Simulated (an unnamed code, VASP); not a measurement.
**One calculation of MnAlC4N4, two programs**

The input INCAR:

```
  PREC = Accurate
  ENCUT = 520
  EDIFF = 1E-6
  ISMEAR = 0
  SIGMA = 0.1
  LREAL = F
  LASPH = T
  NELM = 150
  ALGO = Normal
  ISIF = 2
  LWAVE = F
  LCHARG = T
  ISPIN = 2
  MAGMOM = 4 0 0 0 0 0 0 0 0 0
  LORBIT = 11
  LMAXMIX = 4
  GGA = PE
  LELF = T
  LVHAR = T
  NBANDS = 41
```

KPOINTS

```
Automatic mesh
0
Gamma
  4 4 4
```

File POSCAR:

```
MnAlC4N4
1.0
    5.8549090800      0.0000000000      0.0000000000
    0.0000000000      5.8549090800      0.0000000000
    0.0000000000      0.0000000000      5.8549090800
Mn Al C N
1 1 4 4
Direct
    0.0000000000      0.0000000000      0.0000000000
    0.5000000000      0.5000000000      0.5000000000
    0.1911054100      0.1911054100      0.1911054100
    0.1911054100      0.8088945900      0.8088945900
    0.8088945900      0.1911054100      0.8088945900
    0.8088945900      0.8088945900      0.1911054100
    0.3064786500      0.3064786500      0.3064786500
    0.3064786500      0.6935213500      0.6935213500
    0.6935213500      0.3064786500      0.6935213500
    0.6935213500      0.6935213500      0.3064786500
```

Input for the unnamed code:

```yaml
crystal:
  lattice:
    - [5.85490908, 0.0, 0.0]
    - [0.0, 5.85490908, 0.0]
    - [0.0, 0.0, 5.85490908]
  atoms:
    - { symbol: Mn, position: [0.0, 0.0, 0.0], spin: 4.0 }
    - { symbol: Al, position: [0.5, 0.5, 0.5] }
    - { symbol: C, position: [0.19110541, 0.19110541, 0.19110541] }
    - { symbol: C, position: [0.19110541, 0.80889459, 0.80889459] }
    - { symbol: C, position: [0.80889459, 0.19110541, 0.80889459] }
    - { symbol: C, position: [0.80889459, 0.80889459, 0.19110541] }
    - { symbol: "N", position: [0.30647865, 0.30647865, 0.30647865] }
    - { symbol: "N", position: [0.30647865, 0.69352135, 0.69352135] }
    - { symbol: "N", position: [0.69352135, 0.30647865, 0.69352135] }
    - { symbol: "N", position: [0.69352135, 0.69352135, 0.30647865] }
basis:
  ecutwfc: 420
kpoints:
  mp_grid: { grid: [4, 4, 4] }
hamiltonian:
  xc: pbe
scf:
  occupations: { method: gaussian, width: 0.1 }
  lower_state_search: "off"
output:
  forces: true
  stress: true
  eigenvalues: true
  populations: true
magnetization:
  spin_polarized: true
```

Alike in both runs: task single point; functional PBE; k mesh 4 × 4 × 4; occupations gaussian, width 0.1 eV; collinear spin.

|  | VASP | unnamed code |
| --- | --- | --- |
| version | VASP 6.6.1 | unnamed code |
| potentials or method | VASP PAW PBE potentials, release 64 (Mn_pv, Al, C, N) | scalar-relativistic, plane waves, PAW |
| plane-wave cutoff (eV) | 520 | 420 |
| valence electrons in the cell | 52 | 54 |

The unnamed code gave:

| Property | Result |
| --- | --- |
| gap on the k mesh at the Fermi level (eV) | none |
| pressure (GPa) | -1.6 |
| rms of the force components (eV/Å) | 1.116 |
| net moment per atom (μB) | 0.40 |
| size of the moment on the site where the two differ most (μB) | 2.51 |

Task: What did VASP give for the same quantities?

Result: gap on the k mesh at the Fermi level (eV): none; pressure (GPa): -1.2; rms of the force components (eV/Å): 1.284; net moment per atom (μB): 0.40; size of the moment on the site where the two differ most (μB): 2.99.

Site moments also hang on the region over which each program counts them. Atom by atom the forces differ by 0.188 eV/Å (rms over components). A gap of «none» marks a metal or a gap that the smearing closes. VASP's potentials hold 52 valence electrons a cell and the unnamed code's 54, so a difference there can come from the potentials and not from the codes.

Noted on VASP's run: the standard files for N, O and F lose accuracy on very short bonds.

Run times:

|  | unnamed code | VASP |
| --- | --- | --- |
| wall time | 21 s | not given |
| run on | 1 thread | 1 core |
| processor | Intel Xeon Platinum 8259CL (Skylake/Cascade Lake) | Intel Xeon Platinum 8259CL (Skylake/Cascade Lake) |
| launch command | `dft run input.yaml --threads 1 --pin off --max-ram 2560MiB --backend cpu --events-out ev --progress --plain --runs-dir out` | `mpirun -np 1 vasp_std > vasp.out` |

Each time is that of a single run on a shared host, so it is rough. A run may also have computed things that aren't shown. The unnamed code was a development build.
